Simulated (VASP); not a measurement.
# SiC in VASP: further runs, part 2 of 2

VASP 6.6.1. The steps go on from the part before.

### Step 3. Relaxation of the atoms, LDA

This run uses another cell than the first one, of 9.99 Å³/atom.

Contents of INCAR:

```
SYSTEM = SiC
PREC = Accurate
ENCUT = 520
EDIFF = 1E-7
ISMEAR = 0
SIGMA = 0.01
LREAL = .FALSE.
LASPH = .TRUE.
NELM = 120
ALGO = Normal
ISIF = 2
LWAVE = .FALSE.
LCHARG = .FALSE.
GGA = CA
IBRION = 2
NSW = 50
EDIFFG = -0.002
GGA_COMPAT = .FALSE.
NELMIN = 4
```

Contents of KPOINTS:

```
regular mesh
0
G
  8 8 4
  0 0 0
```

Contents of POSCAR:

```
SiC
1.0
    3.0410799538      0.0000000000      0.0000000000
   -1.5205399769      2.6336524949      0.0000000000
    0.0000000000      0.0000000000      4.9908338809
Si C
2 2
Direct
    0.3333333333      0.6666666667      0.0045956371
    0.6666666667      0.3333333333      0.5045956371
    0.3333333333      0.6666666667      0.3804043629
    0.6666666667      0.3333333333      0.8804043629
```

Potentials or basis: VASP PAW LDA potentials, release 64 (Si, C).

Launch:

```
$ cat potpaw_LDA.64/Si/POTCAR potpaw_LDA.64/C/POTCAR > POTCAR
$ mpirun -np 1 vasp_std > vasp.out
```

OUTCAR:

```text
SYSTEM = SiC
   PREC = Accurate
   ENCUT = 520
   EDIFF = 1E-7
   ISMEAR = 0
   LREAL = .FALSE.
   LASPH = .TRUE.
   NELM = 120
   ISIF = 2
   GGA = CA
   IBRION = 2
   NSW = 50
   EDIFFG = -0.002
   NELMIN = 4

 ion  position               nearest neighbor table
   1  0.333  0.667  0.005-   4 1.86   4 1.86   4 1.86   3 1.88   2 3.05   2 3.05   2 3.05   2 3.05
                             2 3.05   2 3.05
   2  0.667  0.333  0.505-   3 1.86   3 1.86   3 1.86   4 1.88   1 3.05   1 3.05   1 3.05   1 3.05
                             1 3.05   1 3.05
   3  0.333  0.667  0.380-   2 1.86   2 1.86   2 1.86   1 1.88
   4  0.667  0.333  0.880-   1 1.86   1 1.86   1 1.86   2 1.88

  LATTYP: Found a hexagonal cell.
 ALAT       =     3.0410799538
 C/A-ratio  =     1.6411386602

  Lattice vectors:

 A1 = (   3.0410799538,   0.0000000000,   0.0000000000)
 A2 = (  -1.5205399769,   2.6336524949,   0.0000000000)
 A3 = (   0.0000000000,   0.0000000000,   4.9908338809)

Analysis of symmetry for initial positions (statically):
=====================================================================
 Subroutine PRICEL returns:
 Original cell was already a primitive cell.

 Routine SETGRP: Setting up the symmetry group for a
 hexagonal supercell.

 Subroutine GETGRP returns: Found 12 space group operations
 (whereof  6 operations were pure point group operations)
 out of a pool of 24 trial point group operations.

The static configuration has the point symmetry C_3v.
 The point group associated with its full space group is C_6v.

Analysis of symmetry for dynamics (positions and initial velocities):
=====================================================================
 Subroutine PRICEL returns:
 Original cell was already a primitive cell.

 Routine SETGRP: Setting up the symmetry group for a
 hexagonal supercell.

 Subroutine GETGRP returns: Found 12 space group operations
 (whereof  6 operations were pure point group operations)
[... 140 lines left out ...]
 Gauss-broadening in eV      SIGMA  =   0.01
  energy-cutoff  :      520.00
  volume of cell :       39.97
 maximum number of plane-waves:      1099
 NGX is ok and might be reduce to    24

 number of electron      15.9999998 magnetization

 Free energy of the ion-electron system (eV)
  ---------------------------------------------------
  ext. energy  EPLUGINS =         0.00000000
  ---------------------------------------------------
  free energy    TOTEN  =       -33.26671625 eV

  energy without entropy =      -33.26671625  energy(sigma->0) =      -33.26671625

 E-fermi :   8.7105     XC(G=0): -11.6971

 val. band max:        8.6109853139   @ k =   0.0000   0.0000   0.0000
 cond. band min:      10.9666593830   @ k =   0.3750   0.2500   0.0000
 fundamental gap:      2.3556740691
 Fermi energy:         8.7105274597

 k-point     1 :       0.0000    0.0000    0.0000
  band No.  band energies     occupation
      1      -7.1436      2.00000
      2      -3.3962      2.00000
      3      -0.3050      2.00000
      4       7.2790      2.00000
      5       7.2790      2.00000
      6       8.4955      2.00000
      7       8.6110      2.00000
      8       8.6110      2.00000
      9      13.6644      0.00000
     10      15.1870      0.00000
     11      15.3680      0.00000
     12      15.3680      0.00000
[... 331 lines left out ...]
 k-point    24 :       0.3750    0.0000    0.5000
  band No.  band energies     occupation
      1      -3.6468      2.00000
      2      -3.6468      2.00000
      3       1.4547      2.00000
      4       1.4547      2.00000
      5       5.9502      2.00000
      6       5.9502      2.00000
      7       6.3158      2.00000
      8       6.3158      2.00000
      9      12.2020      0.00000
     10      12.2020      0.00000
     11      14.6188      0.00000
     12      14.6188      0.00000

 [... further k-points ...]

------------------------ aborting loop because EDIFF is reached ----------------------------------------

  FORCE on cell =-STRESS in cart. coord.  units (eV):
  Direction    XX          YY          ZZ          XY          YZ          ZX
  --------------------------------------------------------------------------------------
  -------------------------------------------------------------------------------------
  Total        1.0045872      1.0045872      0.9806600      0.0000000      0.0000000      0.0000000
  in kB       40.2660286     40.2660286     39.3069732      0.0000000      0.0000000      0.0000000
  external PRESSURE =      39.9463435 kB  Pullay stress =       0.0000000 kB

 VOLUME and BASIS-vectors are now :
 -----------------------------------------------------------------------------
  energy-cutoff  :      520.00
  volume of cell :       39.97
      direct lattice vectors                 reciprocal lattice vectors
     3.041079954  0.000000000  0.000000000     0.328830552  0.189850408  0.000000000
    -1.520539977  2.633652495  0.000000000     0.000000000  0.379700815  0.000000000
     0.000000000  0.000000000  4.990833881     0.000000000  0.000000000  0.200367318

 POSITION                                       TOTAL-FORCE (eV/Angst)
 -----------------------------------------------------------------------------------
     -0.00000      1.75577      0.02294        -0.000000      0.000000      0.000886
      1.52054      0.87788      2.51835         0.000000     -0.000000      0.000886
     -0.00000      1.75577      1.89853        -0.000000     -0.000000     -0.000886
      1.52054      0.87788      4.39395         0.000000     -0.000000     -0.000886
 -----------------------------------------------------------------------------------
    total drift:                               -0.000000      0.000000     -0.000226

  FREE ENERGIE OF THE ION-ELECTRON SYSTEM (eV)
  ---------------------------------------------------
  free  energy   TOTEN  =       -33.2667162530 eV

  energy  without entropy=      -33.2667162530  energy(sigma->0) =      -33.26671625

 reached required accuracy - stopping structural energy minimisation
```

Run time: 8.6 s. Hardware: 1 thread of Intel Xeon 8481C, shared host; peak memory 0.14 GiB.

What came out:

```
Free energy             : -33.2667 eV
Pressure after relaxing : 4.0 GPa
Band gap on the k mesh  : 2.36 eV (least direct gap 3.94 eV)
```

Final structure:
```
CELL_PARAMETERS angstrom
3.04108 0.00000 0.00000
-1.52054 2.63365 0.00000
0.00000 0.00000 4.99083
ATOMIC_POSITIONS crystal
Si 0.33333 0.66667 0.00460
Si 0.66667 0.33333 0.50460
C 0.33333 0.66667 0.38040
C 0.66667 0.33333 0.88040
```

A k mesh can miss the band edges.

### Step 4. Relaxation of cell and atoms, LDA

This run uses another cell than the first one, of 10.34 Å³/atom.

Contents of INCAR:

```
  ALGO = Normal
  EDIFF = 1E-7
  EDIFFG = -0.005
  ENCUT = 600
  GGA = CA
  GGA_COMPAT = F
  IBRION = 2
  ISIF = 3
  ISMEAR = 0
  LASPH = T
  LCHARG = F
  LREAL = F
  LWAVE = F
  NELM = 120
  NELMIN = 4
  NSW = 100
  PREC = Accurate
  SIGMA = 0.01
```

Contents of KPOINTS:

```
k-points
0
Gamma
  8 8 4
```

Contents of POSCAR:

```
SiC
1.0
    3.0760000000      0.0000000000      0.0000000000
   -1.5380000000      2.6638941420      0.0000000000
    0.0000000000      0.0000000000      5.0480000000
Si C
2 2
Direct
    0.3333333333      0.6666666667      0.0000000000
    0.6666666667      0.3333333333      0.5000000000
    0.3333333333      0.6666666667      0.3850000000
    0.6666666667      0.3333333333      0.8850000000
```

Launch:

```
$ cat potpaw_LDA.64/Si/POTCAR potpaw_LDA.64/C/POTCAR > POTCAR
$ mpirun -np 1 vasp_std > vasp.out
```

Run time: 60 s. Hardware: 1 thread of Intel Xeon (Emerald Rapids), shared host; peak memory 0.16 GiB.

It converged, with:

```yaml
Free_energy: -33.2805 eV
Relaxed_volume: 10.16 Å³/atom
Relaxed_cell: a = 3.057 Å, b = 3.057 Å, c = 5.018 Å, α = 90.00°, β = 90.00°, γ = 120.00°
Space_group_after_relaxing_to_0.1_Å: P6_3mc (No. 186)
Energy_gained_by_relaxing: 11.1 meV/atom
Ionic_steps: 8
Pressure_after_relaxing: 0.0 GPa
Band_gap_on_the_k_mesh: 2.38 eV (least direct gap 3.91 eV)
```

The path:
```csv
step,energy change (eV),largest force (eV/Å),pressure (GPa),volume (Å³)
1,0.0000,0.7324,-3.74,41.36
2,-0.0072,0.6673,4.26,39.93
3,-0.0417,0.0782,0.20,40.58
4,-0.0417,0.0626,0.29,40.57
5,-0.0443,0.0130,0.17,40.59
6,-0.0444,0.0024,0.18,40.59
7,-0.0444,0.0018,-0.16,40.65
8,-0.0444,0.0001,0.00,40.62
```

Final structure:
```
CELL_PARAMETERS angstrom
3.05748 0.00000 0.00000
-1.52874 2.64786 0.00000
0.00000 0.00000 5.01755
ATOMIC_POSITIONS crystal
Si 0.33333 0.66667 0.00458
Si 0.66667 0.33333 0.50458
C 0.33333 0.66667 0.38042
C 0.66667 0.33333 0.88042
```

Levels at points of the mesh, in eV from the valence-band top:
```tsv
k point	band 4	band 5	band 6	band 7	band 8	band 9	band 10	band 11	band 12
(0.00, 0.00, 0.00)	-1.32	-1.32	-0.11	0.00	0.00	4.92	6.41	6.66	6.66
(0.50, 0.00, 0.00)	-6.32	-5.51	-3.37	-3.36	-1.20	2.71	4.16	6.95	7.11
(0.00, 0.00, 0.50)	-4.45	-0.72	-0.72	-0.72	-0.72	5.99	5.99	7.34	7.34
(0.50, 0.00, 0.50)	-8.36	-2.47	-2.47	-2.35	-2.35	3.25	3.25	5.23	5.23
```

A k mesh can miss the band edges. LDA usually gives volumes a few per cent too small.

### Step 5. Single point, LDA

This run uses another cell than the first one, of 9.99 Å³/atom.

Contents of INCAR:

```
PREC = Accurate ; ENCUT = 600
EDIFF = 1E-6 ; ISMEAR = 0
SIGMA = 0.01 ; LREAL = F
LASPH = T ; NELM = 120
ALGO = Normal ; ISIF = 2
LWAVE = F ; LCHARG = F
GGA = CA ; NBANDS = 16
GGA_COMPAT = F
```

Contents of KPOINTS:

```
Automatic mesh
0
Gamma
  8 8 4
```

Contents of POSCAR:

```
SiC
1.0
    3.0410799538      0.0000000000      0.0000000000
   -1.5205399769      2.6336524949      0.0000000000
    0.0000000000      0.0000000000      4.9908338809
Si C
2 2
Direct
    0.3333333333      0.6666666667      0.0045956371
    0.6666666667      0.3333333333      0.5045956371
    0.3333333333      0.6666666667      0.3804043629
    0.6666666667      0.3333333333      0.8804043629
```

Potentials or basis: VASP PAW LDA potentials, release 64 (Si, C).

Launch:

```
$ cat potpaw_LDA.64/Si/POTCAR potpaw_LDA.64/C/POTCAR > POTCAR
$ mpirun -np 1 vasp_std > vasp.out
```

OUTCAR:

```text
PREC = Accurate
   ENCUT = 600
   EDIFF = 1E-6
   ISMEAR = 0
   LREAL = F
   LASPH = T
   NELM = 120
   ISIF = 2
   GGA = CA

 ion  position               nearest neighbor table
   1  0.333  0.667  0.005-   4 1.86   4 1.86   4 1.86   3 1.88   2 3.05   2 3.05   2 3.05   2 3.05
                             2 3.05   2 3.05
   2  0.667  0.333  0.505-   3 1.86   3 1.86   3 1.86   4 1.88   1 3.05   1 3.05   1 3.05   1 3.05
                             1 3.05   1 3.05
   3  0.333  0.667  0.380-   2 1.86   2 1.86   2 1.86   1 1.88
   4  0.667  0.333  0.880-   1 1.86   1 1.86   1 1.86   2 1.88

  LATTYP: Found a hexagonal cell.
 ALAT       =     3.0410799538
 C/A-ratio  =     1.6411386602

  Lattice vectors:

 A1 = (   3.0410799538,   0.0000000000,   0.0000000000)
 A2 = (  -1.5205399769,   2.6336524949,   0.0000000000)
 A3 = (   0.0000000000,   0.0000000000,   4.9908338809)

Analysis of symmetry for initial positions (statically):
=====================================================================
 Subroutine PRICEL returns:
 Original cell was already a primitive cell.

 Routine SETGRP: Setting up the symmetry group for a
 hexagonal supercell.

 Subroutine GETGRP returns: Found 12 space group operations
 (whereof  6 operations were pure point group operations)
 out of a pool of 24 trial point group operations.

The static configuration has the point symmetry C_3v.
 The point group associated with its full space group is C_6v.

Analysis of symmetry for dynamics (positions and initial velocities):
=====================================================================
 Subroutine PRICEL returns:
 Original cell was already a primitive cell.

 Routine SETGRP: Setting up the symmetry group for a
 hexagonal supercell.

 Subroutine GETGRP returns: Found 12 space group operations
 (whereof  6 operations were pure point group operations)
[... 126 lines left out ...]
     AMIX     =   0.40;   BMIX     =  1.00
     AMIX_MAG =   1.60;   BMIX_MAG =  1.00
  volume/ion in A,a.u.               =       9.99        67.44
  Fermi-wavevector in a.u.,A,eV,Ry     =   1.206503  2.279960 19.805309  1.455649
  Thomas-Fermi vector in A             =   2.342168
   LORBIT       =      0    0 simple, 1 ext, 2 COOP (PROOUT), +10 PAW based schemes
   GGA     = CA    functional components
   LHFCALC =     F    Hartree Fock is set to
   AEXX    =    0.0000 exact exchange contribution
   IVDW    =     0    specifies the selected vdW correction
   LEPSILON=     F    determine dielectric tensor
   LRPA    =     F    only Hartree local field effects (RPA)
 non-spin polarized calculation
 Gauss-broadening in eV      SIGMA  =   0.01
  energy-cutoff  :      600.00
  volume of cell :       39.97
 maximum number of plane-waves:      1352
   NGX = 13   NGY = 13   NGZ = 19

 number of electron      15.9999998 magnetization

 Free energy of the ion-electron system (eV)
  ---------------------------------------------------
  ext. energy  EPLUGINS =         0.00000000
  ---------------------------------------------------
  free energy    TOTEN  =       -33.27106029 eV

  energy without entropy =      -33.27106029  energy(sigma->0) =      -33.27106029

 E-fermi :   8.6535     XC(G=0): -11.6971

 val. band max:        8.6108900156   @ k =   0.0000   0.0000   0.0000
 cond. band min:      10.9664082980   @ k =   0.3750   0.2500   0.0000
 fundamental gap:      2.3555182824
 Fermi energy:         8.6534532641

 k-point     1 :       0.0000    0.0000    0.0000
  band No.  band energies     occupation
      1      -7.1438      2.00000
      2      -3.3965      2.00000
      3      -0.3056      2.00000
      4       7.2789      2.00000
      5       7.2789      2.00000
      6       8.4953      2.00000
[... 433 lines left out ...]
      3       1.4542      2.00000
      4       1.4542      2.00000
      5       5.9498      2.00000
      6       5.9498      2.00000
[... 8 lines left out ...]
     15      20.3839      0.00000
     16      20.3839      0.00000

 [... further k-points ...]

------------------------ aborting loop because EDIFF is reached ----------------------------------------

  FORCE on cell =-STRESS in cart. coord.  units (eV):
  Direction    XX          YY          ZZ          XY          YZ          ZX
  --------------------------------------------------------------------------------------
  -------------------------------------------------------------------------------------
  Total        0.9590834      0.9590834      0.9352750      0.0000000      0.0000000     -0.0000000
  in kB       38.4421370     38.4421370     37.4878443      0.0000000      0.0000000     -0.0000000
  external PRESSURE =      38.1240394 kB  Pullay stress =       0.0000000 kB

 VOLUME and BASIS-vectors are now :
 -----------------------------------------------------------------------------
  energy-cutoff  :      600.00
  volume of cell :       39.97
      direct lattice vectors                 reciprocal lattice vectors
     3.041079954  0.000000000  0.000000000     0.328830552  0.189850408  0.000000000
    -1.520539977  2.633652495  0.000000000     0.000000000  0.379700815  0.000000000
     0.000000000  0.000000000  4.990833881     0.000000000  0.000000000  0.200367318

 POSITION                                       TOTAL-FORCE (eV/Angst)
 -----------------------------------------------------------------------------------
     -0.00000      1.75577      0.02294         0.000000      0.000000      0.000804
      1.52054      0.87788      2.51835        -0.000000      0.000000      0.000804
     -0.00000      1.75577      1.89853        -0.000000      0.000000     -0.000804
      1.52054      0.87788      4.39395         0.000000     -0.000000     -0.000804
 -----------------------------------------------------------------------------------
    total drift:                               -0.000000      0.000000     -0.000126

  FREE ENERGIE OF THE ION-ELECTRON SYSTEM (eV)
  ---------------------------------------------------
  free  energy   TOTEN  =       -33.2710602911 eV

  energy  without entropy=      -33.2710602911  energy(sigma->0) =      -33.27106029
```

Wall time 12 s (1 thread of Intel Xeon 8481C, shared host); peak memory 0.14 GiB.

Results:

- Free energy: -33.2711 eV
- Pressure: 3.8 GPa
- Band gap on the k mesh: 2.36 eV (least direct gap 3.94 eV)

Levels at points of the mesh, in eV from the valence-band top:
```csv
k point,band 6,band 7,band 8,band 9,band 10,band 11
"(0.00, 0.00, 0.00)",-0.12,0.00,0.00,5.05,6.58,6.76
"(0.50, 0.00, 0.00)",-3.41,-3.40,-1.21,2.73,4.17,7.07
"(0.00, 0.00, 0.50)",-0.72,-0.72,-0.72,6.13,6.13,7.43
"(0.50, 0.00, 0.50)",-2.50,-2.36,-2.36,3.29,3.29,5.30
```

Caveat: the cell stands under pressure.

### Step 6. Single point, LDA (equal xy, yz and zx engineering shears of +0.5 %)

Contents of INCAR:

```
SYSTEM = SiC
PREC = Accurate ; ENCUT = 600
EDIFF = 1E-6 ; ISMEAR = 0
SIGMA = 0.01 ; LREAL = .False.
LASPH = .True. ; NELM = 120
ALGO = Normal ; ISIF = 2
LWAVE = .False. ; LCHARG = .False.
NBANDS = 16 ; GGA_COMPAT = .False.
```

Contents of KPOINTS:

```
Automatic mesh
0
Gamma
  8 8 4
  0 0 0
```

Contents of POSCAR:

```
SiC
1.0
    3.0563617626      0.0076409044      0.0076409044
   -1.5215636640      2.6430664774      0.0027967651
    0.0125397836      0.0125397836      5.0159134482
Si C
2 2
Direct
    0.3328388249      0.6663791353      0.0045871652
    0.6663750432      0.3330453356      0.5045843263
    0.3330170169      0.6669607270      0.3804168414
    0.6677691151      0.3336148021      0.8804116671
```

Potentials or basis: VASP PAW LDA potentials, release 64 (Si, C).

Launch:

```
$ cat potpaw_LDA.64/Si/POTCAR potpaw_LDA.64/C/POTCAR > POTCAR
$ mpirun -np 1 vasp_std > vasp.out
```

Run time: 60 s. Hardware: 1 thread of Intel Xeon 8481C, shared host; peak memory 0.2 GiB.

Results (log left out):

| Quantity | Value |
| --- | --- |
| Free energy | -33.2778 eV |
| Pressure | 0.2 GPa |
| Band gap on the k mesh | 2.35 eV (least direct gap 3.89 eV) |

Stress tensor (GPa, compression positive):
```
 0.24 -1.03 -0.78
-1.03  0.25 -0.78
-0.78 -0.78  0.22
```

Levels at points of the mesh, in eV from the valence-band top:
| k point | band 5 | band 6 | band 7 | band 8 | band 9 | band 10 | band 11 | band 12 |
| --- | --- | --- | --- | --- | --- | --- | --- | --- |
| (0.00, 0.00, 0.00) | -1.32 | -0.14 | -0.04 | 0.00 | 4.90 | 6.40 | 6.61 | 6.68 |
| (0.50, 0.00, 0.00) | -5.54 | -3.40 | -3.34 | -1.19 | 2.74 | 4.16 | 6.98 | 7.14 |
| (0.00, 0.50, 0.00) | -5.53 | -3.40 | -3.38 | -1.22 | 2.69 | 4.14 | 6.90 | 7.12 |
| (0.50, 0.50, 0.00) | -5.52 | -3.43 | -3.38 | -1.26 | 2.63 | 4.11 | 6.82 | 7.09 |
| (0.00, 0.00, 0.50) | -0.78 | -0.76 | -0.72 | -0.70 | 5.97 | 5.97 | 7.27 | 7.30 |
| (0.50, 0.00, 0.50) | -2.46 | -2.45 | -2.42 | -2.32 | 3.23 | 3.28 | 5.16 | 5.30 |
| (0.00, 0.50, 0.50) | -2.50 | -2.49 | -2.41 | -2.33 | 3.21 | 3.25 | 5.16 | 5.26 |
| (0.50, 0.50, 0.50) | -2.54 | -2.54 | -2.38 | -2.35 | 3.20 | 3.21 | 5.18 | 5.22 |

Caveat: the cell differs from its parent crystal (equal xy, yz and zx engineering shears of +0.5 %). A k mesh can miss the band edges.

### Step 7. Overview

```tsv
task	cell	k mesh	cutoff (eV)	smearing	gap on the mesh (eV)	pressure (GPa)
single point	a = 3.056, b = 3.056, c = 5.016 Å, angles 90.0, 90.0, 120.0°, 4 atoms, atomic positions A	12 × 12 × 6	600	fermi-dirac 0.1 eV	2.12	0.2
relaxation of the atoms	atoms relaxed from a = 3.041, b = 3.041, c = 4.991 Å, angles 90.0, 90.0, 120.0°, 4 atoms, atomic positions A	8 × 8 × 4	520	gaussian 0.01 eV	2.36	4.0
relaxation of cell and atoms	relaxed from a = 3.076, b = 3.076, c = 5.048 Å, angles 90.0, 90.0, 120.0°, 4 atoms, atomic positions B	8 × 8 × 4	600	gaussian 0.01 eV	2.38	0.0
single point	a = 3.041, b = 3.041, c = 4.991 Å, angles 90.0, 90.0, 120.0°, 4 atoms, atomic positions A	8 × 8 × 4	600	gaussian 0.01 eV	2.36	3.8
single point	a = 3.056, b = 3.050, c = 5.016 Å, angles 89.9, 89.7, 119.8°, 4 atoms, atomic positions C	8 × 8 × 4	600	gaussian 0.01 eV	2.35	0.2
```

Alike in all rows: level LDA; potentials or basis VASP PAW LDA potentials, release 64 (Si, C); no spin polarisation.

Caveats: the cell stands under pressure (at least some runs).

Absolute energies hang on the potentials; compare differences alone.
